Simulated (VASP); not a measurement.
# Ga8HCSe12 in VASP: single point with PBE

Aim: the single point of Ga8HCSe12 with PBE.

Everything below comes from runs of VASP 6.6.1. Logs are shortened: lines on timing, memory, paths and dates and some standing lists are left out, and cuts for length are marked.

**1. The cell of the first run**

The cell holds a slab with vacuum, 22 atoms: a = 12.289 Å, b = 5.623 Å, c = 19.739 Å, α = 90.00°, β = 90.00°, γ = 90.00°.

**2. Single point, PBE, collinear spin**

INCAR

```
ALGO = Normal
EDIFF = 1E-6
ENCUT = 520
GGA = PE
GGA_COMPAT = F
ISIF = 2
ISMEAR = -1
ISPIN = 2
LASPH = T
LCHARG = F
LORBIT = 11
LREAL = F
LWAVE = F
MAGMOM = 0 0 0 0 0 0 0 0 0 0 0 0 0 0 0 0 0 0 0 0 1 0
NBANDS = 112
NCORE = 4
NELM = 200
NELMDL = -8
PREC = Accurate
SIGMA = 0.02
```

KPOINTS

```
k-points
0
Gamma
  1 2 1
```

POSCAR

```
Ga8HCSe12
1.0
   12.2885680000      0.0000000000      0.0000000000
    0.0000000000      5.6234560000      0.0000000000
    0.0000000000      0.0000000000     19.7385940000
Ga Se C H
8 12 1 1
Direct
    0.3556801736      0.4909792128      0.0803704661
    0.2524948391      0.9691726938      0.1975571310
    0.8556733380      0.9909742336      0.0803704661
    0.7561906318      0.5461410208      0.2090067813
    0.4711859022      0.4980389284      0.2575259413
    0.3015322859      1.0040089226      0.4074707651
    0.9693643718      1.0494791815      0.2592281902
    1.0381762952      0.6296306044      0.3378609439
    0.4278203937      0.7985125161      0.1624381149
    0.1945954972      0.2635745705      0.1135237900
    0.0000000000      0.7408789186      0.0506621698
    0.9028228513      0.2985530606      0.1679400265
    0.6945886616      0.7635695914      0.1135237900
    0.5000013020      0.2408838977      0.0506621698
    0.4348431811      0.6162758275      0.3767340267
    0.2828645290      0.3276810559      0.2741431330
    0.0919146967      0.7451645394      0.2172495164
    0.0518286590      0.1800494216      0.3584652483
    0.8403176025      0.7718563104      0.3076612245
    0.6320996881      0.2519091463      0.2505598930
    0.3082702557      0.3735069680      0.3700415541
    0.2323053427      0.4496700961      0.3757562469
```

Potentials or basis: VASP PAW PBE potentials, release 64 (Ga_d, Se, C, H).

Launch:

```
> cat potpaw_PBE.64/Ga_d/POTCAR potpaw_PBE.64/Se/POTCAR potpaw_PBE.64/C/POTCAR potpaw_PBE.64/H/POTCAR > POTCAR
> mpirun -np 4 vasp_std > vasp.out
```

OUTCAR:

```text
EDIFF = 1E-6
   ENCUT = 520
   GGA = PE
   ISIF = 2
   ISMEAR = -1
   ISPIN = 2
   LASPH = T
   LORBIT = 11
   LREAL = F
   NELM = 200
   NELMDL = -8
   PREC = Accurate

 ion  position               nearest neighbor table
   1  0.356  0.491  0.080-  14 2.34  10 2.45   9 2.53
   2  0.252  0.969  0.198-  17 2.37  10 2.45   9 2.46  16 2.55
   3  0.856  0.991  0.080-  11 2.34  13 2.45  12 2.51
   4  0.756  0.546  0.209-  13 2.37  20 2.39  12 2.42  19 2.54
   5  0.471  0.498  0.258-  20 2.42  15 2.49  16 2.53   9 2.58
   6  0.302  0.004  0.407-  21 2.21  15 2.79
   7  0.969  0.049  0.259-  18 2.32  19 2.42  12 2.42  17 2.43
   8  0.038  0.630  0.338-  17 2.55  18 2.57  19 2.63
   9  0.428  0.799  0.162-   2 2.46   1 2.53   5 2.58
  10  0.195  0.264  0.114-   1 2.45   2 2.45
  11  0.000  0.741  0.051-   3 2.34
  12  0.903  0.299  0.168-   4 2.42   7 2.42   3 2.51
  13  0.695  0.764  0.114-   4 2.37   3 2.45
  14  0.500  0.241  0.051-   1 2.34
  15  0.435  0.616  0.377-  21 2.07   5 2.49   6 2.79
  16  0.283  0.328  0.274-  21 1.94   5 2.53   2 2.55
  17  0.092  0.745  0.217-   2 2.37   7 2.43   8 2.55
  18  0.052  0.180  0.358-   7 2.32   8 2.57
  19  0.840  0.772  0.308-   7 2.42   4 2.54   8 2.63
  20  0.632  0.252  0.251-   4 2.39   5 2.42
  21  0.308  0.374  0.370-  22 1.03  16 1.94  15 2.07   6 2.21
  22  0.232  0.450  0.376-  21 1.03

  LATTYP: Found a simple orthorhombic cell.
 ALAT       =     5.6234560000
 B/A-ratio  =     2.1852341336
 C/A-ratio  =     3.5100468466

  Lattice vectors:

 A1 = (   0.0000000000,  -5.6234560000,   0.0000000000)
 A2 = (  12.2885680000,   0.0000000000,   0.0000000000)
 A3 = (   0.0000000000,   0.0000000000,  19.7385940000)

Analysis of symmetry for initial positions (statically):
=====================================================================
 Subroutine PRICEL returns:
 Original cell was already a primitive cell.

 Routine SETGRP: Setting up the symmetry group for a
 simple orthorhombic supercell.

 Subroutine GETGRP returns: Found  1 space group operations
 (whereof  1 operations were pure point group operations)
 out of a pool of  8 trial point group operations.

The static configuration has the point symmetry C_1 .

Analysis of symmetry for dynamics (positions and initial velocities):
=====================================================================
 Subroutine PRICEL returns:
 Original cell was already a primitive cell.

 Routine SETGRP: Setting up the symmetry group for a
 simple orthorhombic supercell.

 Subroutine GETGRP returns: Found  1 space group operations
 (whereof  1 operations were pure point group operations)
 out of a pool of  8 trial point group operations.

The dynamic configuration has the point symmetry C_1 .

Analysis of structural, dynamic, and magnetic symmetry:
=====================================================================
 Subroutine PRICEL returns:
 Original cell was already a primitive cell.

 Routine SETGRP: Setting up the symmetry group for a
 simple orthorhombic supercell.

 Subroutine GETGRP returns: Found  1 space group operations
 (whereof  1 operations were pure point group operations)
 out of a pool of  8 trial point group operations.

The overall configuration has the point symmetry C_1 .

 Subroutine INISYM returns: Found  1 space group operations
 (whereof  1 operations are pure point group operations),
 and found     1 'primitive' translations

----------------------------------------------------------------------------------------

                                     Primitive cell

  volume of cell :    1364.0202

  direct lattice vectors                    reciprocal lattice vectors
    12.288568000  0.000000000  0.000000000     0.081376447  0.000000000  0.000000000
     0.000000000  5.623456000  0.000000000     0.000000000  0.177826589  0.000000000
     0.000000000  0.000000000 19.738594000     0.000000000  0.000000000  0.050662170

  length of vectors
    12.288568000  5.623456000 19.738594000     0.081376447  0.177826589  0.050662170

  position of ions in fractional coordinates (direct lattice)
[... 79 lines left out ...]
   number of dos      NEDOS =    301   number of ions     NIONS =     22
   total plane-waves  NPLWV = 604800
   dimension x,y,z NGX =    96 NGY =   42 NGZ =  150
   dimension x,y,z NGXF=   192 NGYF=   84 NGZF=  300
   ions per type =               8  12   1   1
   NGX,Y,Z   is equivalent  to a cutoff of  12.99, 12.42, 12.63 a.u.
   NGXF,Y,Z  is equivalent  to a cutoff of  25.97, 24.83, 25.27 a.u.
 SYSTEM =  unknown system
   PREC   = accura    normal or accurate (medium, high low for compatibility)
   ISTART =      0    job   : 0-new  1-cont  2-samecut
   ICHARG =      2    charge: 1-file 2-atom 10-const
   ISPIN  =      2    spin polarized calculation?
   LNONCOLLINEAR =      F non collinear calculations
   LSORBIT =      F    spin-orbit coupling
   LASPH  =      T    aspherical Exc in radial PAW
   ENCUT  =  520.0 eV  38.22 Ry    6.18 a.u.  22.85 10.46 36.70*2*pi/ulx,y,z
   NELM   =    200;   NELMIN=  2; NELMDL= -8     # of ELM steps
   EDIFF  = 0.1E-05   stopping-criterion for ELM
   LREAL  =      F    real-space projection
   EDIFFG = 0.1E-04   stopping-criterion for IOM
   NSW    =      0    number of steps for IOM
   IBRION =     -1    ionic relax: 0-MD 1-quasi-New 2-CG
   NFREE  =      0    steps in history (QN), initial steepest desc. (CG)
   ISIF   =      2    stress and relaxation
   ISYM   =      2    0-nonsym 1-usesym 2-fastsym
   POTIM  = 0.5000    time-step for ionic-motion
   TEBEG  =    0.0;   TEEND  =   0.0 temperature during run
   PSTRESS=    0.0 pullay stress
   NELECT =     181.0000    total number of electrons
   NUPDOWN=      -1.0000    fix difference up-down
   EMIN   =  10.00;   EMAX   =-10.00  energy-range for DOS
   EFERMI =   0.00;   METHOD = LEGACY
   ISMEAR =    -1;   SIGMA  =   0.02  broadening in eV -4-tet -1-fermi 0-gaus
   EFERMI_NEDOS =   21; number of points for ismear=-14 and -15
   IALGO  =     38    algorithm
   IMIX   =      4    mixing-type and parameters
     AMIX     =   0.40;   BMIX     =  1.00
     AMIX_MAG =   1.60;   BMIX_MAG =  1.00
  volume/ion in A,a.u.               =      62.00       418.40
  Fermi-wavevector in a.u.,A,eV,Ry     =   0.835015  1.577949  9.486655  0.697249
  Thomas-Fermi vector in A             =   1.948502
   LORBIT       =     11    0 simple, 1 ext, 2 COOP (PROOUT), +10 PAW based schemes
   GGA     = PE    functional components
   LHFCALC =     F    Hartree Fock is set to
   AEXX    =    0.0000 exact exchange contribution
   IVDW    =     0    specifies the selected vdW correction
   LEPSILON=     F    determine dielectric tensor
   LRPA    =     F    only Hartree local field effects (RPA)
 spin polarized calculation
  energy-cutoff  :      520.00
  volume of cell :     1364.02
 maximum number of plane-waves:     36749
 NGX is ok and might be reduce to    90
   NGX = 45   NGY = 21   NGZ = 73

 number of electron     180.9999998 magnetization       1.0117354

 Free energy of the ion-electron system (eV)
  ---------------------------------------------------
  ext. energy  EPLUGINS =         0.00000000
  ---------------------------------------------------
  free energy    TOTEN  =       -79.21329640 eV

  energy without entropy =      -79.20501515  energy(sigma->0) =      -79.20915578

 E-fermi :  -2.0657     XC(G=0):  -4.2058

 val. band max:       -2.1068733268   @ k =   0.0000   0.5000   0.0000
 cond. band min:      -2.0115154369   @ k =   0.0000   0.0000   0.0000
 fundamental gap:      0.0953578899
 Fermi energy:        -2.0657122708

 spin component 1

 k-point     1 :       0.0000    0.0000    0.0000
  band No.  band energies     occupation
      1     -17.6750      1.00000
      2     -17.3899      1.00000
      3     -17.3145      1.00000
      4     -17.2605      1.00000
      5     -17.2479      1.00000
      6     -17.2215      1.00000
[... 199 lines left out ...]
    101       0.8132      0.00000
    102       1.2036      0.00000
 Fermi energy:        -2.0657122708

 spin component 2

 k-point     1 :       0.0000    0.0000    0.0000
  band No.  band energies     occupation
      1     -17.6838      1.00000
      2     -17.3889      1.00000
      3     -17.3147      1.00000
      4     -17.2586      1.00000
      5     -17.2472      1.00000
      6     -17.2231      1.00000
[... 199 lines left out ...]
    101       0.8081      0.00000
    102       1.1915      0.00000
 [bands above 102 left out]

------------------------ aborting loop because EDIFF is reached ----------------------------------------

  FORCE on cell =-STRESS in cart. coord.  units (eV):
  Direction    XX          YY          ZZ          XY          YZ          ZX
  --------------------------------------------------------------------------------------
  -------------------------------------------------------------------------------------
  Total        2.3313729     -2.8950402      5.1782078     -1.2179169      2.4550864     -2.4726480
  in kB        2.7384293     -3.4005126      6.0823200     -1.4305646      2.8837431     -2.9043709
  external PRESSURE =       1.8067455 kB  Pullay stress =       0.0000000 kB

 VOLUME and BASIS-vectors are now :
 -----------------------------------------------------------------------------
  energy-cutoff  :      520.00
  volume of cell :     1364.02
      direct lattice vectors                 reciprocal lattice vectors
    12.288568000  0.000000000  0.000000000     0.081376447  0.000000000  0.000000000
     0.000000000  5.623456000  0.000000000     0.000000000  0.177826589  0.000000000
     0.000000000  0.000000000 19.738594000     0.000000000  0.000000000  0.050662170

 POSITION                                       TOTAL-FORCE (eV/Angst)
 -----------------------------------------------------------------------------------
      4.37080      2.76100      1.58640         0.620616     -1.157991      0.642621
      3.10280      5.45010      3.89950         0.548223      0.455467     -0.339728
     10.51500      5.57270      1.58640         0.477027     -1.093149      0.659012
      9.29250      3.07120      4.12550        -0.034223      0.154346      0.412769
      5.79020      2.80070      5.08320         0.119295     -0.270939     -0.602920
      3.70540      0.02254      8.04290        -0.405187      0.564606      0.014556
[... 14 lines left out ...]
      3.78820      2.10040      7.30410         3.224122     -0.720140      0.041211
      2.85470      2.52870      7.41690        -2.002986      1.346941      1.579610
 -----------------------------------------------------------------------------------
    total drift:                               -0.003302     -0.001255      0.003303

  FREE ENERGIE OF THE ION-ELECTRON SYSTEM (eV)
  ---------------------------------------------------
  free  energy   TOTEN  =       -79.2132964036 eV

  energy  without entropy=      -79.2050151522  energy(sigma->0) =      -79.20915578

 total charge

# of ion       s       p       d       tot
------------------------------------------
    1        0.915   0.621   9.991  11.527
    2        0.877   0.698  10.013  11.588
    3        0.915   0.617   9.991  11.523
    4        0.858   0.732  10.024  11.614
    5        0.882   0.656  10.002  11.541
    6        1.137   0.346   9.948  11.431
[... 14 lines left out ...]
   21        0.875   1.530   0.000   2.404
   22        0.685   0.070   0.000   0.754
--------------------------------------------------
tot         26.758  34.055  80.351 141.164

 magnetization (x)

# of ion       s       p       d       tot
------------------------------------------
    1       -0.008  -0.011   0.004  -0.014
    2       -0.003   0.001   0.001  -0.002
    3       -0.006  -0.007   0.003  -0.010
    4       -0.002  -0.001   0.002  -0.001
    5        0.000   0.000  -0.000   0.001
    6       -0.014  -0.013  -0.001  -0.028
[... 14 lines left out ...]
   21       -0.005  -0.015   0.000  -0.021
   22       -0.001  -0.000   0.000  -0.001
--------------------------------------------------
tot         -0.025   0.642   0.009   0.626
```

It took 15 min on 4 MPI ranks of AMD EPYC 7R13 (Zen 3), shared host; peak memory 0.59 GiB.

Results:

- Free energy: -79.2133 eV
- Largest force: 3.304 eV/Å
- Band gap on the k mesh: 0.10 eV (least direct gap 0.11 eV)
- Net moment: 1.01 μB per cell
- Site moments: Ga -0.01, -0.00, +0.00, -0.03 (each value once); Se +0.03, +0.04, +0.21, +0.02, +0.10, +0.30, -0.03, +0.01, +0.00 (each value once); C -0.02; H -0.00 μB
- Valence electrons inside the program's atomic spheres: Ga 11.53, 11.59, 11.52, 11.61, 11.54, 11.43, 11.69, 11.46; Se 3.78, 3.79, 3.73, 3.85, 3.80, 3.87, 3.82, 3.83, 3.81 (each value once); C 2.40; H 0.75

Forces on the atoms (eV/Å):
```
Ga   0.621 -1.158  0.643
Ga   0.548  0.455 -0.340
Ga   0.477 -1.093  0.659
Ga  -0.034  0.154  0.413
Ga   0.119 -0.271 -0.603
Ga  -0.405  0.565  0.015
Ga  -0.744  0.063 -1.005
Ga  -0.316  0.001  0.008
Se   0.044 -0.122  0.247
Se   0.052  0.176 -0.298
Se  -0.545  0.743 -0.005
Se   0.763 -0.075 -0.428
Se  -0.226  0.377 -0.572
Se  -0.405  0.618 -0.083
Se  -1.024 -0.682  0.181
Se   0.433 -0.335 -1.519
Se   0.021 -0.390 -0.429
Se   0.415  0.352  1.285
Se  -0.352 -0.428  0.076
Se  -0.660  0.423  0.135
C    3.224 -0.720  0.041
H   -2.003  1.347  1.580
```

Caveat: the k points lie up to 0.56 Å⁻¹ apart; the atoms stand as in a frame of molecular dynamics; there is no dipole correction, which matters where the two faces differ; semilocal functionals underestimate gaps, and a narrow one can read as zero.
